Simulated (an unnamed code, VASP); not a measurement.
**Two plane-wave programs on GaN**

Contents of INCAR:

```
  PREC = Accurate
  ENCUT = 520
  EDIFF = 1E-7
  ISMEAR = -1
  SIGMA = 0.02
  LREAL = F
  LASPH = T
  NELM = 100
  ALGO = Normal
  ISIF = 2
  LWAVE = F
  LCHARG = T
  GGA = PE
  LELF = T
  LVHAR = T
  NBANDS = 46
```

File KPOINTS:

```
Automatic mesh
0
Gamma
  8 5 1
```

POSCAR

```
GaN
1.0
    3.2181862426      0.0000000000      0.0000000000
    0.0000000000      5.2428332618      0.0000000000
    0.0000000000      0.0000000000     19.7160000000
Ga N
4 4
Direct
    0.0000000000      0.0842861421      0.4225309791
    0.5000000000      0.5593129056      0.4417519546
    0.5000000000      0.0593143485      0.5582483691
    0.0000000000      0.5842863222      0.5774695240
    0.0000000000      0.4291177495      0.4065356526
    0.5000000000      0.9272813583      0.4507934409
    0.5000000000      0.4272826548      0.5492061630
    0.0000000000      0.9291185190      0.5934639166
```

Input for the unnamed code:

```yaml
crystal:
  lattice:
    - [3.2181862426, 0.0, 0.0]
    - [0.0, 5.2428332618, 0.0]
    - [0.0, 0.0, 19.716]
  atoms:
    - { symbol: Ga, position: [0.0, 0.0842861421, 0.4225309791] }
    - { symbol: "N", position: [0.0, 0.4291177495, 0.4065356526] }
    - { symbol: Ga, position: [0.5, 0.5593129056, 0.4417519546] }
    - { symbol: "N", position: [0.5, 0.9272813583, 0.4507934409] }
    - { symbol: Ga, position: [0.5, 0.0593143485, 0.5582483691] }
    - { symbol: "N", position: [0.5, 0.4272826548, 0.549206163] }
    - { symbol: Ga, position: [0.0, 0.5842863222, 0.577469524] }
    - { symbol: "N", position: [0.0, 0.929118519, 0.5934639166] }
kpoints:
  mp_grid: { grid: [8, 5, 1] }
scf:
  occupations: { method: fermi_dirac, width: 0.02 }
hamiltonian:
  xc: pbe
  pseudopotentials: { kind: paw }
output:
  forces: true
  stress: true
  eigenvalues: true
  core_levels:
    shells: { Ga: ["2p"] }
    counted_from: conduction_bottom
    add_spin: false
  write_density: true
  write_potential: true
  elf: true
  volumetric_format: npy
```

Alike in both runs: task single point; functional PBE; k mesh 8 × 5 × 1; occupations fermi-dirac, width 0.02 eV; no spin polarisation.

|  | VASP | unnamed code |
| --- | --- | --- |
| version | VASP 6.6.1 | unnamed code |
| potentials or method | VASP PAW PBE potentials, release 64 (Ga_d, N) | PAW with the unnamed code's default frozen-core files, scalar-relativistic |
| plane-wave cutoff (eV) | 520 | 420 |
| valence electrons in the cell | 72 | 72 |

VASP gave:

```
gap on the k mesh at the Fermi level (eV) : 1.79
rms of the force components (eV/Å)        : 0.012
```

**Question.** Estimate the unnamed code's values.

**Answer.** gap on the k mesh at the Fermi level (eV): 1.80; rms of the force components (eV/Å): 0.000.

The unnamed code's warnings: structure snapped to symmetry, xc potential rough in thin density.

Cost of the runs:

|  | unnamed code | VASP |
| --- | --- | --- |
| wall time | 26 s | not given |
| run on | 3 threads | 1 core |
| processor | Intel Xeon Platinum 8488C (Sapphire Rapids) | AMD EPYC 9R45 (Zen 5) |
| launch command | `dft run input.yaml --threads 3 --pin off --max-ram 8192MiB --backend cpu --events-out ev --progress --plain --runs-dir out` | `mpirun -np 1 vasp_std > vasp.out` |

Each run was timed once on a shared host, so it is rough. A time includes anything else that the run computed. The unnamed code was a development build.
